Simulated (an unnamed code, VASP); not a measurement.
# KCd2P2: VASP beside the unnamed code

```
CELL_PARAMETERS angstrom
4.34772 0.00000 0.00000
-2.17386 3.76523 0.00000
0.00000 0.00000 8.03412
ATOMIC_POSITIONS crystal
K 0.00000 0.00000 0.00000
Cd 0.33333 0.66667 0.62798
Cd 0.66667 0.33333 0.37202
P 0.33333 0.66667 0.28092
P 0.66667 0.33333 0.71908
```

Change from the starting cell: species swapped into the EuAl2Ge2 type (P-3m1, No. 164).

Alike in both runs: functional PBE; k mesh 6 × 6 × 2; occupations gaussian, width 0.1 eV; no spin polarisation.

The unnamed code relaxed the structure, and its values are those at the end. VASP's run is a single point on that final structure, the one shown.

|  | VASP | unnamed code |
| --- | --- | --- |
| version | VASP 6.6.1 | unnamed code |
| potentials or method | VASP PAW PBE potentials, release 64 (K_sv, Cd, P) | scalar-relativistic, plane waves, PAW |
| plane-wave cutoff (eV) | 500 | 420 |
| valence electrons in the cell | 43 | 59 |

```tsv
	VASP	unnamed code	unnamed code less VASP
gap on the k mesh at the Fermi level (eV)	none	none	-
pressure (GPa)	0.1	-0.1	-0.19
rms of the force components (eV/Å)	0.002	0.009	+0.0067
```

A gap of «none» marks a metal or a gap that the smearing closes. VASP's potentials hold 43 valence electrons a cell and the unnamed code's 59, so a difference there can come from the potentials and not from the codes.

The k mesh is coarse, so the values compare programs but aren't converged.

How long it took:

- unnamed code: 14 s of wall time on 1 thread of an Intel Xeon 6975P-C (Granite Rapids), started by `dft run input.yaml --threads 1 --pin off --max-ram 2560MiB --backend cpu --events-out ev --progress --plain --runs-dir out`.

Each time is that of a single run on a shared host, so it is rough. The unnamed code's time covers its whole relaxation, of 6 steps. The unnamed code was a development build.
